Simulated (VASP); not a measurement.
# Sr (P6_3/mmc) in VASP: a series of runs

Sr is run at these levels: LDA; tasks: single point.

Everything below comes from runs of VASP 6.6.1. Logs are shortened: lines on timing, memory, paths and dates and some standing lists are left out, and cuts for length are marked.

## Step 1: The cell of the first run

Symmetry: P6_3/mmc, No. 194, hexagonal system. Conventional cell: a = 4.252 Å, b = 4.252 Å, c = 6.955 Å, α = 90.00°, β = 90.00°, γ = 120.00°. Within 5.6 Å of Sr (site symmetry -6m2) lie 12 Sr at 4.25 to 4.26 Å.

This isn't the form of Sr at room conditions, which is fcc.

## Step 2: Single point, LDA (54.44 Å³/atom)

Contents of INCAR:

```
SYSTEM = Sr
  ALGO = Normal
  EDIFF = 1E-6
  ENCUT = 520
  GGA = CA
  ISIF = 2
  ISMEAR = -1
  LASPH = .TRUE.
  LCHARG = .TRUE.
  LELF = .TRUE.
  LREAL = .FALSE.
  LVHAR = .TRUE.
  LWAVE = .FALSE.
  NBANDS = 17
  NELM = 60
  PREC = Accurate
  SIGMA = 0.08
```

Contents of KPOINTS:

```
k-points
0
G
  10 10 5
  0 0 0
```

Contents of POSCAR:

```
Sr
1.0
    4.2517498339      0.0000000000      0.0000000000
   -2.1258749170      3.6821233666      0.0000000000
    0.0000000000      0.0000000000      6.9547180496
Sr
2
Direct
    0.3333333333      0.6666666667      0.2500000000
    0.6666666667      0.3333333333      0.7500000000
```

Potentials or basis: VASP PAW LDA potentials, release 64 (Sr_sv).

Command:

```console
> cat potpaw_LDA.64/Sr_sv/POTCAR > POTCAR
> mpirun -np 1 vasp_std > vasp.out
```

OUTCAR:

```text
SYSTEM = Sr
   EDIFF = 1E-6
   ENCUT = 520
   GGA = CA
   ISIF = 2
   ISMEAR = -1
   LASPH = .TRUE.
   LREAL = .FALSE.
   NELM = 60
   PREC = Accurate

 ion  position               nearest neighbor table
   1  0.333  0.667  0.250-   2 4.26   2 4.26   2 4.26   2 4.26   2 4.26   2 4.26
   2  0.667  0.333  0.750-   1 4.26   1 4.26   1 4.26   1 4.26   1 4.26   1 4.26

  LATTYP: Found a hexagonal cell.
 ALAT       =     4.2517498339
 C/A-ratio  =     1.6357307747

  Lattice vectors:

 A1 = (   4.2517498339,   0.0000000000,   0.0000000000)
 A2 = (  -2.1258749170,   3.6821233666,   0.0000000000)
 A3 = (   0.0000000000,   0.0000000000,   6.9547180496)

Analysis of symmetry for initial positions (statically):
=====================================================================
 Subroutine PRICEL returns:
 Original cell was already a primitive cell.

 Routine SETGRP: Setting up the symmetry group for a
 hexagonal supercell.

 Subroutine GETGRP returns: Found 24 space group operations
 (whereof 12 operations were pure point group operations)
 out of a pool of 24 trial point group operations.

The static configuration has the point symmetry D_3d.
 The point group associated with its full space group is D_6h.

Analysis of symmetry for dynamics (positions and initial velocities):
=====================================================================
 Subroutine PRICEL returns:
 Original cell was already a primitive cell.

 Routine SETGRP: Setting up the symmetry group for a
 hexagonal supercell.

 Subroutine GETGRP returns: Found 24 space group operations
 (whereof 12 operations were pure point group operations)
 out of a pool of 24 trial point group operations.

The dynamic configuration has the point symmetry D_3d.
 The point group associated with its full space group is D_6h.

 Subroutine INISYM returns: Found 24 space group operations
 (whereof 12 operations are pure point group operations),
 and found     1 'primitive' translations

----------------------------------------------------------------------------------------

                                     Primitive cell

  volume of cell :     108.8794

  direct lattice vectors                    reciprocal lattice vectors
     4.251749834  0.000000000  0.000000000     0.235197281  0.135791213  0.000000000
    -2.125874917  3.682123367  0.000000000     0.000000000  0.271582427  0.000000000
     0.000000000  0.000000000  6.954718050     0.000000000  0.000000000  0.143787281

  length of vectors
     4.251749834  4.251749834  6.954718050     0.271582427  0.271582427  0.143787281

  position of ions in fractional coordinates (direct lattice)
     0.333333333  0.666666667  0.250000000
     0.666666667  0.333333333  0.750000000

  ion indices of the primitive-cell ions
   primitive index   ion index
                 1           1
                 2           2

----------------------------------------------------------------------------------------

 KPOINTS: k-points

Automatic generation of k-mesh.
 Grid dimensions read from file:
 generate k-points for:   10   10    5

 Generating k-lattice:

  Cartesian coordinates                     Fractional coordinates (reciprocal lattice)
     0.023519728  0.013579121  0.000000000     0.100000000  0.000000000  0.000000000
     0.000000000  0.027158243  0.000000000     0.000000000  0.100000000  0.000000000
     0.000000000  0.000000000  0.028757456     0.000000000  0.000000000  0.200000000

  Length of vectors
     0.027158243  0.027158243  0.028757456

  Shift w.r.t. Gamma in fractional coordinates (k-lattice)
     0.000000000  0.000000000  0.000000000

 Subroutine IBZKPT returns following result:
 ===========================================

 Found     42 irreducible k-points:

 Following reciprocal coordinates:
            Coordinates               Weight
  0.000000  0.000000  0.000000      1.000000
  0.100000  0.000000  0.000000      6.000000
  0.200000  0.000000  0.000000      6.000000
  0.300000  0.000000  0.000000      6.000000
  0.400000  0.000000  0.000000      6.000000
  0.500000  0.000000  0.000000      3.000000
[... 16 lines left out ...]
  0.300000  0.100000  0.200000     24.000000
  0.400000  0.100000  0.200000     24.000000
 [... further k-points ...]
   k-points           NKPTS =     42   k-points in BZ     NKDIM =     42   number of bands    NBANDS=     17
   number of dos      NEDOS =    301   number of ions     NIONS =      2
   total plane-waves  NPLWV =  55296
   dimension x,y,z NGX =    32 NGY =   32 NGZ =   54
   dimension x,y,z NGXF=    64 NGYF=   64 NGZF=  108
   ions per type =               2
   NGX,Y,Z   is equivalent  to a cutoff of  12.51, 12.51, 12.91 a.u.
   NGXF,Y,Z  is equivalent  to a cutoff of  25.02, 25.02, 25.82 a.u.
 SYSTEM =  Sr
   PREC   = accura    normal or accurate (medium, high low for compatibility)
   ISTART =      0    job   : 0-new  1-cont  2-samecut
   ICHARG =      2    charge: 1-file 2-atom 10-const
   ISPIN  =      1    spin polarized calculation?
   LNONCOLLINEAR =      F non collinear calculations
   LSORBIT =      F    spin-orbit coupling
   LASPH  =      T    aspherical Exc in radial PAW
   ENCUT  =  520.0 eV  38.22 Ry    6.18 a.u.   7.91  7.91 12.93*2*pi/ulx,y,z
   NELM   =     60;   NELMIN=  2; NELMDL= -5     # of ELM steps
   EDIFF  = 0.1E-05   stopping-criterion for ELM
   LREAL  =      F    real-space projection
   EDIFFG = 0.1E-04   stopping-criterion for IOM
   NSW    =      0    number of steps for IOM
   IBRION =     -1    ionic relax: 0-MD 1-quasi-New 2-CG
   NFREE  =      0    steps in history (QN), initial steepest desc. (CG)
   ISIF   =      2    stress and relaxation
   ISYM   =      2    0-nonsym 1-usesym 2-fastsym
   POTIM  = 0.5000    time-step for ionic-motion
   TEBEG  =    0.0;   TEEND  =   0.0 temperature during run
   PSTRESS=    0.0 pullay stress
   NELECT =      20.0000    total number of electrons
   NUPDOWN=      -1.0000    fix difference up-down
   EMIN   =  10.00;   EMAX   =-10.00  energy-range for DOS
   EFERMI =   0.00;   METHOD = LEGACY
   ISMEAR =    -1;   SIGMA  =   0.08  broadening in eV -4-tet -1-fermi 0-gaus
   EFERMI_NEDOS =   21; number of points for ismear=-14 and -15
   IALGO  =     38    algorithm
   IMIX   =      4    mixing-type and parameters
     AMIX     =   0.40;   BMIX     =  1.00
     AMIX_MAG =   1.60;   BMIX_MAG =  1.00
  volume/ion in A,a.u.               =      54.44       367.38
  Fermi-wavevector in a.u.,A,eV,Ry     =   0.930614  1.758606 11.783226  0.866043
  Thomas-Fermi vector in A             =   2.057021
   LORBIT       =      0    0 simple, 1 ext, 2 COOP (PROOUT), +10 PAW based schemes
   GGA     = CA    functional components
   LHFCALC =     F    Hartree Fock is set to
   AEXX    =    0.0000 exact exchange contribution
   IVDW    =     0    specifies the selected vdW correction
   LEPSILON=     F    determine dielectric tensor
   LRPA    =     F    only Hartree local field effects (RPA)
 non-spin polarized calculation
  energy-cutoff  :      520.00
  volume of cell :      108.88
 maximum number of plane-waves:      2947
 NGX is ok and might be reduce to    32

 number of electron      20.0000000 magnetization

 Free energy of the ion-electron system (eV)
  ---------------------------------------------------
  ext. energy  EPLUGINS =         0.00000000
  ---------------------------------------------------
  free energy    TOTEN  =        -3.76289753 eV

  energy without entropy =       -3.70360783  energy(sigma->0) =       -3.73325268

 E-fermi :   1.4580     XC(G=0):  -7.5881

 val. band max:        1.4459731057   @ k =   0.3000   0.3000   0.0000
 cond. band min:       1.4630760182   @ k =   0.3000   0.3000   0.0000
 fundamental gap:      0.0171029126
 Fermi energy:         1.4579627726

 k-point     1 :       0.0000    0.0000    0.0000
  band No.  band energies     occupation
      1     -34.9776      2.00000
      2     -34.9626      2.00000
      3     -17.1658      2.00000
      4     -16.9886      2.00000
      5     -16.9886      2.00000
      6     -16.9601      2.00000
[... 9 lines left out ...]
     16       4.0776      0.00000
     17       4.5941      0.00000

 k-point     2 :       0.1000    0.0000    0.0000
  band No.  band energies     occupation
      1     -34.9763      2.00000
      2     -34.9620      2.00000
      3     -17.1592      2.00000
      4     -17.0039      2.00000
      5     -16.9934      2.00000
      6     -16.9760      2.00000
[... 9 lines left out ...]
     16       4.2146      0.00000
     17       4.3415      0.00000

 k-point     3 :       0.2000    0.0000    0.0000
  band No.  band energies     occupation
      1     -34.9729      2.00000
      2     -34.9604      2.00000
      3     -17.1407      2.00000
      4     -17.0441      2.00000
      5     -17.0167      2.00000
      6     -17.0057      2.00000
[... 9 lines left out ...]
     16       4.2041      0.00000
     17       4.2644      0.00000

 k-point     4 :       0.3000    0.0000    0.0000
  band No.  band energies     occupation
      1     -34.9683      2.00000
      2     -34.9586      2.00000
      3     -17.1145      2.00000
      4     -17.0940      2.00000
      5     -17.0654      2.00000
      6     -17.0203      2.00000
[... 9 lines left out ...]
     16       4.7228      0.00000
     17       4.8303      0.00000
[... 343 lines left out ...]
      1     -34.9689      2.00000
      2     -34.9602      2.00000
      3     -17.1213      2.00000
      4     -17.0642      2.00000
      5     -17.0530      2.00000
      6     -17.0136      2.00000
[... 9 lines left out ...]
     16       4.4424      0.00000
     17       4.7745      0.00000

 k-point    23 :       0.3000    0.1000    0.2000
  band No.  band energies     occupation
      1     -34.9648      2.00000
      2     -34.9586      2.00000
      3     -17.1298      2.00000
      4     -17.1020      2.00000
      5     -17.0661      2.00000
      6     -17.0295      2.00000
[... 9 lines left out ...]
     16       4.8095      0.00000
     17       5.3473      0.00000

 k-point    24 :       0.4000    0.1000    0.2000
  band No.  band energies     occupation
      1     -34.9620      2.00000
      2     -34.9580      2.00000
      3     -17.1503      2.00000
      4     -17.1231      2.00000
      5     -17.0592      2.00000
      6     -17.0357      2.00000
[... 9 lines left out ...]
     16       5.2304      0.00000
     17       5.5371      0.00000

 [... further k-points ...]

------------------------ aborting loop because EDIFF is reached ----------------------------------------

  FORCE on cell =-STRESS in cart. coord.  units (eV):
  Direction    XX          YY          ZZ          XY          YZ          ZX
  --------------------------------------------------------------------------------------
  -------------------------------------------------------------------------------------
  Total       -0.8370147     -0.8370147     -0.8019233      0.0000000     -0.0000000      0.0000000
  in kB      -12.3168053    -12.3168053    -11.8004308      0.0000000     -0.0000000      0.0000000
  external PRESSURE =     -12.1446805 kB  Pullay stress =       0.0000000 kB

 VOLUME and BASIS-vectors are now :
 -----------------------------------------------------------------------------
  energy-cutoff  :      520.00
  volume of cell :      108.88
      direct lattice vectors                 reciprocal lattice vectors
     4.251749834  0.000000000  0.000000000     0.235197281  0.135791213  0.000000000
    -2.125874917  3.682123367  0.000000000     0.000000000  0.271582427  0.000000000
     0.000000000  0.000000000  6.954718050     0.000000000  0.000000000  0.143787281

 POSITION                                       TOTAL-FORCE (eV/Angst)
 -----------------------------------------------------------------------------------
     -0.00000      2.45475      1.73868         0.000000      0.000000      0.000000
      2.12587      1.22737      5.21604        -0.000000     -0.000000      0.000000
 -----------------------------------------------------------------------------------
    total drift:                               -0.000000      0.000000     -0.000000

  FREE ENERGIE OF THE ION-ELECTRON SYSTEM (eV)
  ---------------------------------------------------
  free  energy   TOTEN  =        -3.7628975283 eV

  energy  without entropy=       -3.7036078310  energy(sigma->0) =       -3.73325268
```

Run time: 52 s. Hardware: 1 thread of Intel Xeon 6975P-C (Granite Rapids), shared host; peak memory 0.21 GiB.

Results:

| Quantity | Value |
| --- | --- |
| Free energy | -3.7629 eV |
| Pressure | -1.2 GPa |
| Band gap on the k mesh | zero (bands 10 and 11 overlap by 0.12 eV) |

Levels at points of the mesh, in eV from the Fermi level:
```
           k point  band 8  band 9  band 10  band 11  band 12  band 13
(0.00, 0.00, 0.00)  -18.42   -3.68    -1.19     0.13     2.21     2.22
(0.50, 0.00, 0.00)  -18.45   -1.15    -0.52     0.05     0.22     1.30
```

(Part 1 of 2 ends here.)

The gap in the log of VASP goes by the Fermi energy; the results here count the filled bands.